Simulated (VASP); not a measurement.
Here is a VASP 6.6.1 calculation.

File INCAR:

```
SYSTEM = Ir
PREC     = Accurate       ! precision mode
ENCUT    = 400            ! plane-wave cutoff, eV
EDIFF    = 1E-8           ! SCF threshold, eV
ISMEAR   = -1             ! smearing method
SIGMA    = 0.05           ! smearing width, eV
LREAL    = .False.        ! projectors in reciprocal space
LASPH    = .True.         ! aspherical terms in the spheres
NELM     = 120            ! most SCF steps
ALGO     = Normal         ! electronic algorithm
ISIF     = 2              ! what is computed and relaxed
LWAVE    = .False.        ! write WAVECAR
LCHARG   = .False.        ! write CHGCAR
GGA      = PS             ! functional
LEFG     = .True.       
NBANDS   = 10             ! bands
GGA_COMPAT= .False.
```

Contents of KPOINTS:

```
regular mesh
0
Gamma
  15 15 15
  0 0 0
```

File POSCAR:

```
Ir
1.0
    0.0000000000      1.9772910000      1.9197000000
    1.9772910000      0.0000000000      1.9197000000
    1.9772910000      1.9772910000      0.0000000000
Ir
1
Direct
    0.0000000000      0.0000000000      0.0000000000
```

Potentials or basis: VASP PAW PBE potentials, release 64 (Ir).

Command:

```bash
$ cat potpaw_PBE.64/Ir/POTCAR > POTCAR
$ mpirun -np 1 vasp_std > vasp.out
```

Task: Estimate the pressure.

Result: -20.9 GPa.

Task: Estimate the band gap on the k mesh.

Result: Zero (an odd number of electrons rules out a gap without spin polarisation).

Stress tensor (GPa, compression positive):
```
-24.06   0.00   0.00
  0.00 -24.06   0.00
  0.00   0.00 -14.60
```

Caveat: the cell differs from its parent crystal (equal xx and yy strain of +3 %); the stress differs along the axes, from -24 to -15 GPa; without QUAD_EFG the Cq values of the log hold for a quadrupole moment of 1 mb, not for the nuclei; the PAW data sets were made with another functional, which shifts forces and pressure a little; spin-orbit coupling is left out, which moves the levels of the heavy elements.

The VASP run behind this took 22 s on one MPI rank of AMD EPYC (Zen 3). The host was shared with other jobs, which can slow a run.
